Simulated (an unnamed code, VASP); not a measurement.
Be2C: VASP beside the unnamed code

File POSCAR:

```
Be2C
1.0
    0.0000000000      2.1650000000      2.1650000000
    2.1650000000      0.0000000000      2.1650000000
    2.1650000000      2.1650000000      0.0000000000
C Be
1 2
Direct
    0.0000000000      0.0000000000      0.0000000000
    0.7500000000      0.7500000000      0.7500000000
    0.2500000000      0.2500000000      0.2500000000
```

The input INCAR.step1:

```
PREC = Accurate
ENCUT = 660
ISMEAR = -1
SIGMA = 0.05
LREAL = False
LASPH = True
NELM = 120
NBANDS = 11
GGA = PE
ALGO = Normal
EDIFF = 1E-5
LWAVE = True
LCHARG = False
GGA_COMPAT = False
```

File INCAR.step2:

```
PREC = Accurate
ENCUT = 660
EDIFF = 1E-6
ISMEAR = -1
SIGMA = 0.05
LREAL = False
LASPH = True
NELM = 120
ALGO = Normal
ISIF = 2
LWAVE = False
LCHARG = True
METAGGA = R2SCAN
LMIXTAU = True
LELF = True
LVHAR = True
NBANDS = 11
ISTART = 1
GGA_COMPAT = False
```

The input KPOINTS:

```
regular mesh
0
Gamma
  11 11 11
```

The input input.yaml:

```yaml
crystal:
  lattice:
    - [0.0, 2.165, 2.165]
    - [2.165, 0.0, 2.165]
    - [2.165, 2.165, 0.0]
  atoms:
    - { symbol: C, position: [0.0, 0.0, 0.0] }
    - { symbol: Be, position: [0.75, 0.75, 0.75] }
    - { symbol: Be, position: [0.25, 0.25, 0.25] }
hamiltonian:
  xc: r2scan
  pseudopotentials: { kind: paw }
kpoints:
  mp_grid: { grid: [11, 11, 11] }
  band_path:
    path:
      - [[0.0, 0.0, 0.0], [0.5, 0.0, 0.5], [0.5, 0.25, 0.75], [0.375, 0.375, 0.75], [0.0, 0.0, 0.0], [0.5, 0.5, 0.5], [0.625, 0.25, 0.625], [0.5, 0.25, 0.75], [0.5, 0.5, 0.5], [0.375, 0.375, 0.75]]
      - [[0.625, 0.25, 0.625], [0.5, 0.0, 0.5]]
    npoints: 14
scf:
  occupations: { method: fermi_dirac, width: 0.05 }
  n_extra_bands: 7
output:
  forces: true
  stress: true
  eigenvalues: true
  fatbands: true
```

Alike in both runs: functional r2SCAN; k mesh 11 × 11 × 11; occupations fermi-dirac, width 0.05 eV; no spin polarisation.

|  | VASP | unnamed code |
| --- | --- | --- |
| version | VASP 6.6.1 | unnamed code |
| potentials or method | VASP PAW PBE potentials, release 64 (C, Be) | unnamed-code PAW |
| plane-wave cutoff (eV) | 660 | 500 |
| valence electrons in the cell | 8 | 8 |
| task | single point | band structure |

The unnamed code gave:

```
gap on the k mesh at the Fermi level (eV) : 1.63
least direct gap on the mesh (eV)         : 4.64
pressure (GPa)                            : -1.3
```

Task: Estimate VASP's values.

Result: gap on the k mesh at the Fermi level (eV): 1.62; least direct gap on the mesh (eV): 4.62; pressure (GPa): -0.5.

VASP's potentials were made for PBE, not for r2SCAN.

Noted on the unnamed code's run: the k mesh misses the band edges, so the gap on the mesh is wider than the one along the path.

Time and hardware:

- unnamed code: 1.7 s of wall time on 2 threads of an AMD EPYC 7B13 (Zen 3), started by `dft run input.yaml --threads 2 --pin off --max-ram 5632MiB --backend cpu --events-out ev --progress --plain --runs-dir out`.

Each run was timed once on a host shared with other jobs, which can slow it. A time includes anything else that the run computed. The unnamed code was a development build. These times show the scale of the cost.
